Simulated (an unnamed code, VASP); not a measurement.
**Two plane-wave programs on Ta2N**

```xyz
9
Lattice="5.2638 0.0000 0.0000 -2.6319 4.5586 0.0000 0.0000 0.0000 4.9145" Properties=species:S:1:pos:R:3 pbc="T T T"
Ta    1.7557    3.0409    3.6988
Ta   -0.8762    1.5177    3.6988
Ta    1.7525    0.0000    3.6988
Ta    0.8762    1.5177    1.2157
Ta   -1.7557    3.0409    1.2157
Ta    3.5113    0.0000    1.2157
N     2.6319    1.5195    2.4572
N     0.0000    3.0391    2.4572
N     0.0000    0.0000    0.0000
```

Alike in both runs: functional PBEsol; k mesh 9 × 9 × 8; occupations fermi-dirac, width 0.15 eV; no spin polarisation.

The unnamed code relaxed the structure, and its values are those at the end. VASP's run is a single point on that final structure, the one shown.

```csv
,VASP,unnamed code
version,VASP 6.6.1,unnamed code
potentials or method,"VASP PAW PBE potentials, release 64 (Ta_pv, N)","scalar-relativistic, plane waves, PAW"
plane-wave cutoff (eV),520,420
valence electrons in the cell,81,93
```

|  | VASP | unnamed code | unnamed code less VASP |
| --- | --- | --- | --- |
| gap on the k mesh at the Fermi level (eV) | none | none | - |
| pressure (GPa) | 0.6 | 0.0 | -0.63 |
| rms of the force components (eV/Å) | 0.009 | 0.000 | -0.0082 |

VASP's potentials were made for PBE, not for PBEsol, and the unnamed code warns of the same on its side. A gap of «none» marks a metal or a gap that the smearing closes. VASP's potentials hold 81 valence electrons a cell and the unnamed code's 93, so a difference there can come from the potentials and not from the codes.

Neither program's run includes spin-orbit coupling.

How long it took:

- unnamed code: 12 s of wall time on 8 threads of an Intel Xeon 6975P-C (Granite Rapids), started by `dft run input.yaml --threads 8 --pin off --max-ram 24576MiB --backend cpu --events-out ev --progress --plain --runs-dir out`.

Each run was timed once on a shared host, so it is rough. The unnamed code's time covers its whole relaxation, of 5 steps. The unnamed code was a development build.
